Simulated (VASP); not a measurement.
Crystal: Li2Ru.

```
Li Ru
1.0
     4.38045    0.00000    0.00000
     0.00000    4.38045    0.00000
     0.00000    0.00000    4.38045
Li Ru
4 2
Direct
  0.25000 0.25000 0.25000
  0.25000 0.75000 0.75000
  0.75000 0.75000 0.25000
  0.75000 0.25000 0.75000
  0.00000 0.00000 0.00000
  0.50000 0.50000 0.50000
```

| Quantity | Value |
| --- | --- |
| Program | VASP 6.6.1 |
| Task | relaxation of cell and atoms |
| Functional | PBE |
| Potentials or basis | VASP PAW PBE potentials, release 64 (Li_sv, Ru_pv) |
| Cutoff | 1000 eV |
| k mesh | 4 × 4 × 4 |
| Occupations | gaussian, width 0.1 eV |
| Spin | no spin polarisation |

At the start: pressure 23.3 GPa; volume 14.01 Å³/atom.

Problem. Where does the relaxation end?

Solution. Over 6 steps the energy falls by 511.3 meV/atom and the volume is 26.49 Å³/atom (+89.1 %); space group Pn-3m (No. 224, to 0.1 Å) before and after.

The path:
| step | energy change (eV) | largest force (eV/Å) | pressure (GPa) | volume (Å³) |
| --- | --- | --- | --- | --- |
| 1 | 0.0000 | 0.0000 | 23.34 | 84.05 |
| 2 | -2.2992 | 0.0000 | 6.96 | 111.41 |
| 3 | -2.8820 | 0.0000 | 2.58 | 132.14 |
| 4 | -3.0009 | 0.0000 | -0.89 | 181.02 |
| 5 | -3.0637 | 0.0000 | -0.27 | 164.25 |
| 6 | -3.0678 | 0.0000 | 0.03 | 158.92 |

Final structure:
```xyz
6
Lattice="5.4165 0.0000 0.0000 0.0000 5.4165 0.0000 0.0000 0.0000 5.4165" Properties=species:S:1:pos:R:3 pbc="T T T"
Li    1.3541    1.3541    1.3541
Li    1.3541    4.0624    4.0624
Li    4.0624    4.0624    1.3541
Li    4.0624    1.3541    4.0624
Ru    0.0000    0.0000    0.0000
Ru    2.7083    2.7083    2.7083
```

Caveat: the volume moved by over 15 % at a fixed basis, so the end points are rough.

Run time: the PBE cell relaxation behind this (6 atoms in its input) took 11 min of wall time on 4 MPI ranks of Intel Xeon Platinum 8375C (Ice Lake). Launch command: `mpirun -np 4 vasp_std > vasp.out`. The host was shared, so the time is rough.
